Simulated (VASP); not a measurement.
Here is a VASP 6.6.1 calculation.

The input INCAR:

```
PREC     = Accurate       # precision mode
ENCUT    = 600            # plane-wave cutoff, eV
EDIFF    = 1E-8           # SCF threshold, eV
ISMEAR   = -1             # smearing method
SIGMA    = 0.05           # smearing width, eV
LREAL    = False          # projectors in reciprocal space
LASPH    = True           # aspherical terms in the spheres
NELM     = 80             # most SCF steps
ALGO     = Normal         # electronic algorithm
ISIF     = 3              # what is computed and relaxed
LWAVE    = False          # write WAVECAR
LCHARG   = True           # write CHGCAR
GGA      = PS             # functional
NBANDS   = 11             # bands
IBRION   = 6              # ionic algorithm
NFREE    = 2            
POTIM    = 0.015          # step
NSW      = 1              # ionic steps
```

KPOINTS

```
Automatic mesh
0
Gamma
  7 7 6
```

Contents of POSCAR:

```
MgB2
1.0
    3.0850000000      0.0000000000      0.0000000000
   -1.5425000000      2.6716883707      0.0000000000
    0.0000000000      0.0000000000      3.5230000000
Mg B
1 2
Direct
    0.0000000000      0.0000000000      0.0000000000
    0.6666666667      0.3333333333      0.5000000000
    0.3333333333      0.6666666667      0.5000000000
```

Potentials or basis: VASP PAW PBE potentials, release 64 (Mg, B).

Run with:

```sh
$ cat potpaw_PBE.64/Mg/POTCAR potpaw_PBE.64/B/POTCAR > POTCAR
$ mpirun -np 1 vasp_std > vasp.out
```

**Question.** What does it give for the Voigt bulk modulus?

**Answer.** 145 GPa.

**Question.** Estimate the highest phonon frequency at Γ.

**Answer.** 677 cm⁻¹.

Clamped-ion elastic tensor (GPa):
```
408  49  35   0   0   0
 49 408  35   0   0   0
 35  35 252   0   0   0
  0   0   0  74   0   0
  0   0   0   0  74   0
  0   0   0   0   0 179
```

Pressure term: the pressures along x, y and z are −3.9, −3.9 and −1.9 GPa, from OUTCAR's first "in kB" line. With IBRION = 6, VASP's tables follow a convention in which the nine constants of the upper-left block (C11, C12, …, C33) lack the cell's pressure, while stability, moduli and sound speeds follow from the slopes of stress against strain, which include it. So each of those nine had the mean of the pressures along its two axes added, and the others, such as C44, are unchanged. For a stress that isn't hydrostatic this is approximate, and the constants may still be off by about 2 GPa. That makes C11 391 GPa in place of 395, and the Voigt bulk modulus 145 GPa in place of 149.

Caveat: the cell is under stress, which shifts elastic constants; the PAW data sets were made with another functional, which shifts forces and pressure a little.

The PBEsol elastic-constant run behind this (3 atoms in its input) took 2.5 min (wall time) on one MPI rank of Intel Xeon 6975P-C (Granite Rapids). The host was shared, so the time is rough.
